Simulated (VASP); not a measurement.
# BaTiO3 in VASP: further runs, part 2 of 3

VASP 6.6.1. Earlier steps stand in the parts before.

## Step 4: Electric field gradients, PBEsol (equal xy, yz and zx shear strains of -3 %)

Contents of INCAR:

```
SYSTEM = BaTiO3
PREC = Accurate
ENCUT = 1000
EDIFF = 1E-8
ISMEAR = -1
SIGMA = 0.08
LREAL = .False.
LASPH = .True.
NELM = 120
ALGO = Normal
ISIF = 2
LWAVE = .False.
LCHARG = .False.
GGA = PS
LEFG = .True.
NBANDS = 28
GGA_COMPAT = .False.
```

Contents of KPOINTS:

```
regular mesh
0
Gamma
  7 7 7
  0 0 0
```

Contents of POSCAR:

```
BaTiO3
1.0
    3.9998000000     -0.0599970000     -0.0599970000
   -0.0599970000      3.9998000000     -0.0599970000
   -0.0602700000     -0.0602700000      4.0180000000
Ba Ti O
1 1 3
Direct
    0.0000000000      0.0000000000      0.0000000000
    0.5000000000      0.5000000000      0.4820000000
    0.5000000000      0.5000000000      0.0160000000
    0.5000000000      0.0000000000      0.5150000000
    0.0000000000      0.5000000000      0.5150000000
```

Potentials or basis: VASP PAW PBE potentials, release 64 (Ba_sv, Ti_sv, O_h).

Launch:

```console
$ cat potpaw_PBE.64/Ba_sv/POTCAR potpaw_PBE.64/Ti_sv/POTCAR potpaw_PBE.64/O_h/POTCAR > POTCAR
$ mpirun -np 1 vasp_std > vasp.out
```

OUTCAR:

```text
SYSTEM = BaTiO3
   PREC = Accurate
   ENCUT = 1000
   EDIFF = 1E-8
   ISMEAR = -1
   LREAL = .False.
   LASPH = .True.
   NELM = 120
   ISIF = 2
   GGA = PS

 ion  position               nearest neighbor table
   1  0.000  0.000  0.000-   5 2.75   4 2.75   3 2.78   3 2.79   5 2.83   4 2.83   4 2.84   5 2.84
                             3 2.87   3 2.87   4 2.92   5 2.92   2 3.33   2 3.41   2 3.46   2 3.46
   2  0.500  0.500  0.482-   3 1.87   4 2.00   5 2.00   4 2.01   5 2.01   3 2.15   1 3.33   1 3.41
                             1 3.46   1 3.46   1 3.46   1 3.55   1 3.55   1 3.55
   3  0.500  0.500  0.016-   2 1.87   2 2.15   1 2.78   1 2.79   1 2.87   1 2.87
   4  0.500  0.000  0.515-   2 2.00   2 2.01   1 2.75   1 2.83   1 2.84   1 2.92
   5  0.000  0.500  0.515-   2 2.00   2 2.01   1 2.75   1 2.83   1 2.84   1 2.92

  LATTYP: Found a base centered monoclinic cell.
 ALAT       =     5.5730147961
 B/A-ratio  =     1.0302179678
 C/A-ratio  =     1.2076462749
 COS(beta)  =    -0.8025412022

  Lattice vectors:

 A1 = (  -3.9998000000,   0.0599970000,   0.0599970000)
 A2 = (   0.0599970000,  -3.9998000000,   0.0599970000)
 A3 = (   3.8795330000,   3.8795330000,   3.8980060000)

Analysis of symmetry for initial positions (statically):
=====================================================================
 Subroutine PRICEL returns:
 Original cell was already a primitive cell.

 Routine SETGRP: Setting up the symmetry group for a
 base centered monoclinic supercell.

 Subroutine GETGRP returns: Found  2 space group operations
 (whereof  2 operations were pure point group operations)
 out of a pool of  4 trial point group operations.

The static configuration has the point symmetry C_1h.

Analysis of symmetry for dynamics (positions and initial velocities):
=====================================================================
 Subroutine PRICEL returns:
 Original cell was already a primitive cell.

 Routine SETGRP: Setting up the symmetry group for a
 base centered monoclinic supercell.

 Subroutine GETGRP returns: Found  2 space group operations
 (whereof  2 operations were pure point group operations)
 out of a pool of  4 trial point group operations.

The dynamic configuration has the point symmetry C_1h.

 Subroutine INISYM returns: Found  2 space group operations
 (whereof  2 operations are pure point group operations),
 and found     1 'primitive' translations

----------------------------------------------------------------------------------------

                                     Primitive cell

  volume of cell :      64.2377

  direct lattice vectors                    reciprocal lattice vectors
     3.999800000 -0.059997000 -0.059997000     0.250126772  0.003809037  0.003809037
    -0.059997000  3.999800000 -0.059997000     0.003809037  0.250126772  0.003809037
    -0.060270000 -0.060270000  4.018000000     0.003791784  0.003791784  0.248993793

  length of vectors
     4.000699854  4.000699854  4.018903948     0.250184771  0.250184771  0.249051530

  position of ions in fractional coordinates (direct lattice)
     0.000000000  0.000000000  0.000000000
[... 100 lines left out ...]
   EFERMI_NEDOS =   21; number of points for ismear=-14 and -15
   IALGO  =     38    algorithm
   IMIX   =      4    mixing-type and parameters
     AMIX     =   0.40;   BMIX     =  1.00
     AMIX_MAG =   1.60;   BMIX_MAG =  1.00
  volume/ion in A,a.u.               =      12.85        86.70
  Fermi-wavevector in a.u.,A,eV,Ry     =   1.397971  2.641782 26.590165  1.954322
  Thomas-Fermi vector in A             =   2.521175
   LORBIT       =      0    0 simple, 1 ext, 2 COOP (PROOUT), +10 PAW based schemes
   GGA     = PS    functional components
   LHFCALC =     F    Hartree Fock is set to
   AEXX    =    0.0000 exact exchange contribution
   IVDW    =     0    specifies the selected vdW correction
   LEPSILON=     F    determine dielectric tensor
   LRPA    =     F    only Hartree local field effects (RPA)
 non-spin polarized calculation
  energy-cutoff  :     1000.00
  volume of cell :       64.24
 maximum number of plane-waves:      4635
 NGX is ok and might be reduce to    42

 number of electron      39.9999995 magnetization

 Free energy of the ion-electron system (eV)
  ---------------------------------------------------
  ext. energy  EPLUGINS =         0.00000000
  ---------------------------------------------------
  free energy    TOTEN  =       -41.94590048 eV

  energy without entropy =      -41.94589865  energy(sigma->0) =      -41.94589956

 E-fermi :   4.9855     XC(G=0): -11.5059

 val. band max:        4.0089258890   @ k =   0.4286   0.4286   0.4286
 cond. band min:       5.7777911457   @ k =   0.0000   0.0000   0.0000
 fundamental gap:      1.7688652567
 Fermi energy:         4.9855207283

 k-point     1 :       0.0000    0.0000    0.0000
  band No.  band energies     occupation
      1     -52.2412      2.00000
      2     -28.6168      2.00000
      3     -28.5699      2.00000
      4     -28.5518      2.00000
      5     -20.7419      2.00000
      6     -12.7778      2.00000
[... 733 lines left out ...]
     27      10.0838      0.00000
     28      11.7510      0.00000

 [... further k-points ...]
[... 5 lines left out ...]
  --------------------------------------------------------------------------------------
  -------------------------------------------------------------------------------------
  Total       -0.7744742     -0.7744742     -0.1755454      1.5103608      1.4556856      1.4556855
  in kB      -19.3164468    -19.3164468     -4.3783419     37.6704663     36.3067916     36.3067873
  external PRESSURE =     -14.3370785 kB  Pullay stress =       0.0000000 kB

 VOLUME and BASIS-vectors are now :
 -----------------------------------------------------------------------------
  energy-cutoff  :     1000.00
  volume of cell :       64.24
      direct lattice vectors                 reciprocal lattice vectors
     3.999800000 -0.059997000 -0.059997000     0.250126772  0.003809037  0.003809037
    -0.059997000  3.999800000 -0.059997000     0.003809037  0.250126772  0.003809037
    -0.060270000 -0.060270000  4.018000000     0.003791784  0.003791784  0.248993793

 POSITION                                       TOTAL-FORCE (eV/Angst)
 -----------------------------------------------------------------------------------
      0.00000      0.00000      0.00000        -0.002352     -0.002352     -0.079330
      1.94085      1.94085      1.87668         0.070411      0.070411      0.010399
      1.96894      1.96894      0.00429        -0.033659     -0.033659      0.392486
      1.96886     -0.06104      2.03927        -0.029086     -0.005314     -0.161777
     -0.06104      1.96886      2.03927        -0.005314     -0.029086     -0.161777
 -----------------------------------------------------------------------------------
    total drift:                                0.000394      0.000394      0.001754

  FREE ENERGIE OF THE ION-ELECTRON SYSTEM (eV)
  ---------------------------------------------------
  free  energy   TOTEN  =       -41.9459004764 eV

  energy  without entropy=      -41.9458986507  energy(sigma->0) =      -41.94589956

 Electric field gradients (V/A^2)
---------------------------------------------------------------------
 ion       V_xx      V_yy      V_zz      V_xy      V_xz      V_yz
---------------------------------------------------------------------
   1       2.202     2.202    -4.403   -17.392   -17.557   -17.557
   2       1.094     1.094    -2.189     5.438     5.609     5.609
   3      -7.291    -7.291    14.583     0.242    -3.406    -3.406
   4     -12.276    25.608   -13.332    -3.992     0.267    -3.831
   5      25.608   -12.276   -13.332    -3.992    -3.831     0.267
---------------------------------------------------------------------

 Electric field gradients after diagonalization (V/A^2)
 (convention: |V_zz| > |V_xx| > |V_yy|)
----------------------------------------------------------------------
 ion       V_xx      V_yy      V_zz     asymmetry (V_yy - V_xx)/ V_zz
----------------------------------------------------------------------
   1      19.594    15.611   -35.205       0.113
   2      -6.880    -4.344    11.224       0.226
   3      -8.074    -7.533    15.607       0.035
   4     -13.720   -12.675    26.394       0.040
   5     -13.720   -12.675    26.394       0.040
----------------------------------------------------------------------

           NMR quadrupolar parameters

 Cq : quadrupolar parameter    Cq=e*Q*V_zz/h
 eta: asymmetry parameters     (V_yy - V_xx)/ V_zz
 Q  : nuclear electric quadrupole moment in mb (millibarn)
----------------------------------------------------------------------
 ion       Cq(MHz)       eta       Q (mb)
----------------------------------------------------------------------
   1      -0.085       0.113       1.000
   2       0.027       0.226       1.000
   3       0.038       0.035       1.000
   4       0.064       0.040       1.000
   5       0.064       0.040       1.000
----------------------------------------------------------------------
```

OSZICAR:

```text
N       E                     dE             d eps       ncg     rms          rms(c)
DAV:   1     0.611839772177E+03    0.61184E+03   -0.30321E+04  5600   0.251E+03
DAV:   2     0.627017724559E+02   -0.54914E+03   -0.52451E+03  5808   0.571E+02
DAV:   3    -0.451840782663E+02   -0.10789E+03   -0.10229E+03  8632   0.196E+02
[... 10 lines left out ...]
DAV:  14    -0.419459074546E+02   -0.27572E-05   -0.11359E-04  7728   0.798E-02    0.227E-02
DAV:  15    -0.419459004912E+02    0.69635E-05   -0.34986E-05  7596   0.558E-02    0.571E-03
DAV:  16    -0.419459005247E+02   -0.33505E-07   -0.21877E-06  6924   0.122E-02    0.146E-03
DAV:  17    -0.419459004492E+02    0.75457E-07   -0.25146E-07  7648   0.485E-03    0.639E-04
DAV:  18    -0.419459004777E+02   -0.28492E-07   -0.24097E-08  5244   0.134E-03    0.241E-04
DAV:  19    -0.419459004764E+02    0.13065E-08   -0.87165E-09  3948   0.995E-04
   1 F= -.41945900E+02 E0= -.41945900E+02  d E =-.182569E-05
```

Run time: 10 min. Hardware: 1 thread of Intel Xeon Platinum 8259CL at 2.50GHz (Skylake/Cascade Lake), shared host; peak memory 0.6 GiB.

Results:

| Item | Value |
| --- | --- |
| Free energy | -41.9459 eV |
| Pressure | -1.4 GPa |
| Largest force | 0.395 eV/Å |
| Band gap on the k mesh | 1.77 eV (least direct gap 1.87 eV) |
| Largest electric field gradient by atom | Ba -35.2; Ti +11.2; O +15.6, +26.4 (each value once) V/Å² |

Forces on the atoms (eV/Å):
```
Ba  -0.002 -0.002 -0.079
Ti   0.070  0.070  0.010
O   -0.034 -0.034  0.392
O   -0.029 -0.005 -0.162
O   -0.005 -0.029 -0.162
```

Stress tensor (GPa, compression positive):
```
-1.93  3.77  3.63
 3.77 -1.93  3.63
 3.63  3.63 -0.44
```

Electric field gradients, principal values (V/Å²):
| atom | least | middle | greatest (by size) |
| --- | --- | --- | --- |
| 1 Ba | 15.611 | 19.594 | -35.205 |
| 2 Ti | -4.344 | -6.880 | 11.224 |
| 3 O | -7.533 | -8.074 | 15.607 |
| 4 O | -12.675 | -13.720 | 26.394 |
| 5 O | -12.675 | -13.720 | 26.394 |

Caveat: the cell differs from its parent crystal (equal xy, yz and zx shear strains of -3 %); without QUAD_EFG the Cq values of the log hold for a quadrupole moment of 1 mb, not for the nuclei; the PAW data sets were made with another functional, which shifts forces and pressure a little; spin-orbit coupling is left out, which moves the levels of the heavy elements. A k mesh can miss the band edges.

(Part 2 of 3 ends here.)
